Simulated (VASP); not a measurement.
# CuI (F-43m) in VASP: single point with LDA

Aim: the single point of CuI with LDA.

Program: VASP 6.6.1. These are calculated values, not measurements. Logs are shortened: lines on timing, memory, paths and dates and some standing lists are left out, and cuts for length are marked.

**1. The cell of the first run**

Symmetry: F-43m, No. 216, cubic system. The conventional cell has a = 6.063 Å, b = 6.063 Å, c = 6.063 Å, α = 90.00°, β = 90.00°, γ = 90.00°. Cu (site symmetry -43m) has 4 I at 2.63 Å within 3.5 Å. I (site symmetry -43m) has 4 Cu at 2.63 Å within 3.5 Å.

**2. Single point, LDA**

Input file INCAR:

```
SYSTEM = CuI
ALGO = Normal
EDIFF = 1E-6
ENCUT = 600
GGA_COMPAT = .False.
ISIF = 2
ISMEAR = 0
LASPH = .True.
LCHARG = .True.
LELF = .True.
LREAL = .False.
LVHAR = .True.
LWAVE = .False.
NBANDS = 16
NELM = 120
PREC = Accurate
SIGMA = 0.01
```

Input file KPOINTS:

```
k-points
0
Gamma
  4 4 4
  0 0 0
```

Input file POSCAR:

```
CuI
1.0
    0.0000000000      3.0315000000      3.0315000000
    3.0315000000      0.0000000000      3.0315000000
    3.0315000000      3.0315000000      0.0000000000
Cu I
1 1
Direct
    0.2500000000      0.2500000000      0.2500000000
    0.0000000000      0.0000000000      0.0000000000
```

Potentials or basis: VASP PAW LDA potentials, release 64 (Cu, I).

On the command line:

```sh
$ cat potpaw_LDA.64/Cu/POTCAR potpaw_LDA.64/I/POTCAR > POTCAR
$ mpirun -np 1 vasp_std > vasp.out
```

OUTCAR:

```text
SYSTEM = CuI
   EDIFF = 1E-6
   ENCUT = 600
   ISIF = 2
   ISMEAR = 0
   LASPH = .True.
   LREAL = .False.
   NELM = 120
   PREC = Accurate

 ion  position               nearest neighbor table
   1  0.250  0.250  0.250-   2 2.63   2 2.63   2 2.63   2 2.63
   2  0.000  0.000  0.000-   1 2.63   1 2.63   1 2.63   1 2.63

  LATTYP: Found a face centered cubic cell.
 ALAT       =     6.0630000000

  Lattice vectors:

 A1 = (   0.0000000000,   3.0315000000,   3.0315000000)
 A2 = (   3.0315000000,   0.0000000000,   3.0315000000)
 A3 = (   3.0315000000,   3.0315000000,   0.0000000000)

Analysis of symmetry for initial positions (statically):
=====================================================================
 Subroutine PRICEL returns:
 Original cell was already a primitive cell.

 Routine SETGRP: Setting up the symmetry group for a
 face centered cubic supercell.

 Subroutine GETGRP returns: Found 24 space group operations
 (whereof 24 operations were pure point group operations)
 out of a pool of 48 trial point group operations.

The static configuration has the point symmetry T_d .

Analysis of symmetry for dynamics (positions and initial velocities):
=====================================================================
 Subroutine PRICEL returns:
 Original cell was already a primitive cell.

 Routine SETGRP: Setting up the symmetry group for a
 face centered cubic supercell.

 Subroutine GETGRP returns: Found 24 space group operations
 (whereof 24 operations were pure point group operations)
 out of a pool of 48 trial point group operations.

The dynamic configuration has the point symmetry T_d .

 Subroutine INISYM returns: Found 24 space group operations
 (whereof 24 operations are pure point group operations),
 and found     1 'primitive' translations

----------------------------------------------------------------------------------------

                                     Primitive cell

  volume of cell :      55.7189

  direct lattice vectors                    reciprocal lattice vectors
     0.000000000  3.031500000  3.031500000    -0.164934851  0.164934851  0.164934851
     3.031500000  0.000000000  3.031500000     0.164934851 -0.164934851  0.164934851
     3.031500000  3.031500000  0.000000000     0.164934851  0.164934851 -0.164934851

  length of vectors
     4.287188414  4.287188414  4.287188414     0.285675541  0.285675541  0.285675541

  position of ions in fractional coordinates (direct lattice)
     0.250000000  0.250000000  0.250000000
     0.000000000  0.000000000  0.000000000

  ion indices of the primitive-cell ions
   primitive index   ion index
                 1           1
                 2           2

----------------------------------------------------------------------------------------

 KPOINTS: k-points

Automatic generation of k-mesh.
 Grid dimensions read from file:
 generate k-points for:    4    4    4

 Generating k-lattice:

  Cartesian coordinates                     Fractional coordinates (reciprocal lattice)
    -0.041233713  0.041233713  0.041233713     0.250000000  0.000000000  0.000000000
     0.041233713 -0.041233713  0.041233713     0.000000000  0.250000000  0.000000000
     0.041233713  0.041233713 -0.041233713     0.000000000  0.000000000  0.250000000

  Length of vectors
     0.071418885  0.071418885  0.071418885

  Shift w.r.t. Gamma in fractional coordinates (k-lattice)
     0.000000000  0.000000000  0.000000000

 Subroutine IBZKPT returns following result:
 ===========================================

 Found      8 irreducible k-points:

 Following reciprocal coordinates:
            Coordinates               Weight
  0.000000  0.000000  0.000000      1.000000
  0.250000  0.000000  0.000000      8.000000
  0.500000  0.000000  0.000000      4.000000
  0.250000  0.250000  0.000000      6.000000
  0.500000  0.250000  0.000000     24.000000
 -0.250000  0.250000  0.000000     12.000000
  0.500000  0.500000  0.000000      3.000000
 -0.250000  0.500000  0.250000      6.000000
   k-points           NKPTS =      8   k-points in BZ     NKDIM =      8   number of bands    NBANDS=     16
   number of dos      NEDOS =    301   number of ions     NIONS =      2
   total plane-waves  NPLWV =  46656
   dimension x,y,z NGX =    36 NGY =   36 NGZ =   36
   dimension x,y,z NGXF=    72 NGYF=   72 NGZF=   72
   ions per type =               1   1
   NGX,Y,Z   is equivalent  to a cutoff of  13.96, 13.96, 13.96 a.u.
   NGXF,Y,Z  is equivalent  to a cutoff of  27.92, 27.92, 27.92 a.u.
 SYSTEM =  CuI
   PREC   = accura    normal or accurate (medium, high low for compatibility)
   ISTART =      0    job   : 0-new  1-cont  2-samecut
   ICHARG =      2    charge: 1-file 2-atom 10-const
   ISPIN  =      1    spin polarized calculation?
   LNONCOLLINEAR =      F non collinear calculations
   LSORBIT =      F    spin-orbit coupling
   LASPH  =      T    aspherical Exc in radial PAW
   ENCUT  =  600.0 eV  44.10 Ry    6.64 a.u.   8.56  8.56  8.56*2*pi/ulx,y,z
   NELM   =    120;   NELMIN=  2; NELMDL= -5     # of ELM steps
   EDIFF  = 0.1E-05   stopping-criterion for ELM
   LREAL  =      F    real-space projection
   EDIFFG = 0.1E-04   stopping-criterion for IOM
   NSW    =      0    number of steps for IOM
   IBRION =     -1    ionic relax: 0-MD 1-quasi-New 2-CG
   NFREE  =      0    steps in history (QN), initial steepest desc. (CG)
   ISIF   =      2    stress and relaxation
   ISYM   =      2    0-nonsym 1-usesym 2-fastsym
   POTIM  = 0.5000    time-step for ionic-motion
   TEBEG  =    0.0;   TEEND  =   0.0 temperature during run
   PSTRESS=    0.0 pullay stress
   NELECT =      18.0000    total number of electrons
   NUPDOWN=      -1.0000    fix difference up-down
   EMIN   =  10.00;   EMAX   =-10.00  energy-range for DOS
   EFERMI =   0.00;   METHOD = LEGACY
   ISMEAR =     0;   SIGMA  =   0.01  broadening in eV -4-tet -1-fermi 0-gaus
   EFERMI_NEDOS =   21; number of points for ismear=-14 and -15
   IALGO  =     38    algorithm
   IMIX   =      4    mixing-type and parameters
     AMIX     =   0.40;   BMIX     =  1.00
     AMIX_MAG =   1.60;   BMIX_MAG =  1.00
  volume/ion in A,a.u.               =      27.86       188.00
  Fermi-wavevector in a.u.,A,eV,Ry     =   1.123306  2.122741 17.168055  1.261816
  Thomas-Fermi vector in A             =   2.259971
   LORBIT       =      0    0 simple, 1 ext, 2 COOP (PROOUT), +10 PAW based schemes
   GGA     = CA    functional components
   LHFCALC =     F    Hartree Fock is set to
   AEXX    =    0.0000 exact exchange contribution
   IVDW    =     0    specifies the selected vdW correction
   LEPSILON=     F    determine dielectric tensor
   LRPA    =     F    only Hartree local field effects (RPA)
 non-spin polarized calculation
 Gauss-broadening in eV      SIGMA  =   0.01
  energy-cutoff  :      600.00
  volume of cell :       55.72
 maximum number of plane-waves:      1880
 NGX is ok and might be reduce to    36
   NGX = 17   NGY = 17   NGZ = 17

 number of electron      18.0000006 magnetization

 Free energy of the ion-electron system (eV)
  ---------------------------------------------------
  ext. energy  EPLUGINS =         0.00000000
  ---------------------------------------------------
  free energy    TOTEN  =        -6.88073354 eV

  energy without entropy =       -6.88073354  energy(sigma->0) =       -6.88073354

 E-fermi :   4.2221     XC(G=0):  -9.3041

 val. band max:        4.1785445694   @ k =   0.0000   0.0000   0.0000
 cond. band min:       5.1686060565   @ k =   0.0000   0.0000   0.0000
 fundamental gap:      0.9900614872
 Fermi energy:         4.2220581700

 k-point     1 :       0.0000    0.0000    0.0000
  band No.  band energies     occupation
      1      -9.7957      2.00000
      2       0.5517      2.00000
      3       0.5517      2.00000
      4       0.5517      2.00000
      5       2.2518      2.00000
      6       2.2518      2.00000
[... 8 lines left out ...]
     15      13.8464      0.00000
     16      13.8464      0.00000

 k-point     2 :       0.2500    0.0000    0.0000
  band No.  band energies     occupation
      1      -9.5360      2.00000
      2      -0.4366      2.00000
      3       0.5734      2.00000
      4       0.5734      2.00000
      5       2.2425      2.00000
      6       2.2425      2.00000
[... 8 lines left out ...]
     15      12.9124      0.00000
     16      12.9256      0.00000

 k-point     3 :       0.5000    0.0000    0.0000
  band No.  band energies     occupation
      1      -9.2397      2.00000
      2      -1.3822      2.00000
      3       0.5848      2.00000
      4       0.5848      2.00000
      5       2.2788      2.00000
      6       2.2788      2.00000
[... 8 lines left out ...]
     15      15.0865      0.00000
     16      15.0865      0.00000

 k-point     4 :       0.2500    0.2500    0.0000
  band No.  band energies     occupation
      1      -9.4490      2.00000
      2      -0.4922      2.00000
      3       0.5108      2.00000
      4       0.5108      2.00000
      5       2.1551      2.00000
      6       2.2940      2.00000
[... 8 lines left out ...]
     15      14.4623      0.00000
     16      15.6620      0.00000

 k-point     5 :       0.5000    0.2500    0.0000
  band No.  band energies     occupation
      1      -9.1501      2.00000
      2      -1.0811      2.00000
      3       0.0911      2.00000
      4       0.5331      2.00000
      5       2.1813      2.00000
      6       2.2931      2.00000
[... 8 lines left out ...]
     15      15.2463      0.00000
     16      15.9443      0.00000

 k-point     6 :      -0.2500    0.2500    0.0000
  band No.  band energies     occupation
      1      -9.2500      2.00000
      2      -0.8490      2.00000
      3      -0.0023      2.00000
      4       0.6023      2.00000
      5       2.2118      2.00000
      6       2.2514      2.00000
[... 8 lines left out ...]
     15      14.2883      0.00000
     16      16.1299      0.00000

 k-point     7 :       0.5000    0.5000    0.0000
  band No.  band energies     occupation
      1      -9.0515      2.00000
      2      -1.3657      2.00000
      3       0.4773      2.00000
      4       0.4773      2.00000
      5       2.2263      2.00000
      6       2.3114      2.00000
[... 8 lines left out ...]
     15      15.5884      0.00000
     16      16.2354      0.00000

 k-point     8 :      -0.2500    0.5000    0.2500
  band No.  band energies     occupation
      1      -9.0476      2.00000
      2      -0.8932      2.00000
      3      -0.3158      2.00000
      4       0.3864      2.00000
      5       2.1907      2.00000
      6       2.2087      2.00000
[... 8 lines left out ...]
     15      15.7937      0.00000
     16      16.0819      0.00000

------------------------ aborting loop because EDIFF is reached ----------------------------------------

  FORCE on cell =-STRESS in cart. coord.  units (eV):
  Direction    XX          YY          ZZ          XY          YZ          ZX
  --------------------------------------------------------------------------------------
  -------------------------------------------------------------------------------------
  Total       -1.3535965     -1.3535965     -1.3535965      0.0000000      0.0000000      0.0000000
  in kB      -38.9221748    -38.9221748    -38.9221748      0.0000000      0.0000000      0.0000000
  external PRESSURE =     -38.9221748 kB  Pullay stress =       0.0000000 kB

 VOLUME and BASIS-vectors are now :
 -----------------------------------------------------------------------------
  energy-cutoff  :      600.00
  volume of cell :       55.72
      direct lattice vectors                 reciprocal lattice vectors
     0.000000000  3.031500000  3.031500000    -0.164934851  0.164934851  0.164934851
     3.031500000  0.000000000  3.031500000     0.164934851 -0.164934851  0.164934851
     3.031500000  3.031500000  0.000000000     0.164934851  0.164934851 -0.164934851

 POSITION                                       TOTAL-FORCE (eV/Angst)
 -----------------------------------------------------------------------------------
      1.51575      1.51575      1.51575        -0.000000     -0.000000      0.000000
      0.00000      0.00000      0.00000         0.000000      0.000000     -0.000000
 -----------------------------------------------------------------------------------
    total drift:                                0.000000      0.000000      0.000000

  FREE ENERGIE OF THE ION-ELECTRON SYSTEM (eV)
  ---------------------------------------------------
  free  energy   TOTEN  =        -6.8807335350 eV

  energy  without entropy=       -6.8807335350  energy(sigma->0) =       -6.88073354
```

Wall time 13 s (1 thread of Intel Xeon Platinum 8259CL at 2.50GHz (Skylake/Cascade Lake), shared host); peak memory 0.17 GiB.

Results:

| Item | Value |
| --- | --- |
| Free energy | -6.8807 eV |
| Pressure | -3.9 GPa |
| Band gap on the k mesh | 0.99 eV |

Levels at points of the mesh, in eV from the valence-band top:
```tsv
k point	band 5	band 6	band 7	band 8	band 9	band 10	band 11	band 12	band 13	band 14
(0.00, 0.00, 0.00)	-1.93	-1.93	0.00	0.00	0.00	0.99	4.86	4.86	4.86	7.97
(0.50, 0.00, 0.00)	-1.90	-1.90	-1.85	-0.73	-0.73	2.06	5.39	5.39	7.24	8.95
(0.50, 0.50, 0.00)	-1.95	-1.87	-1.84	-1.55	-1.55	2.61	2.84	9.04	9.70	9.70
```

Caveat: the k points lie up to 0.45 Å⁻¹ apart; spin-orbit coupling is left out, which moves the levels of the heavy elements.
